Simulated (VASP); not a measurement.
Pb, 1 atom in the cell. Symmetry: Fm-3m, No. 225, cubic system. The conventional cell has a = 4.950 Å, b = 4.950 Å, c = 4.950 Å, α = 90.00°, β = 90.00°, γ = 90.00°. Pb (site symmetry m-3m) has 12 Pb at 3.50 Å within 4.6 Å. 

* Program: VASP 6.6.1
* Task: relaxation of cell and atoms
* Functional: LDA
* Potentials or basis: VASP PAW LDA potentials, release 64 (Pb_d)
* Cutoff: 600 eV
* k mesh: 9 × 9 × 9
* Occupations: fermi-dirac, width 0.02 eV
* Spin: no spin polarisation
* Dipole correction: no
* Further INCAR settings: ALGO = Normal; EDIFF = 1e-06; IBRION = 2; EDIFFG = -0.01; NSW = 60; ISIF = 3

Potentials or basis: VASP PAW LDA potentials, release 64 (Pb_d).

The run is started by

```bash
$ cat potpaw_LDA.64/Pb_d/POTCAR > POTCAR
$ mpirun -np 1 vasp_std > vasp.out
```

Hardware: 1 thread of Oxide Virtual Turin-like Processor, with other jobs on the host.

Q: Estimate the wall time of this run.

A: Run time: 46 s on 1 thread of Oxide Virtual Turin-like Processor, with other jobs on the host, peak memory 0.12 GiB. Counts: scf iterations 24, k points 35, ion steps 3.
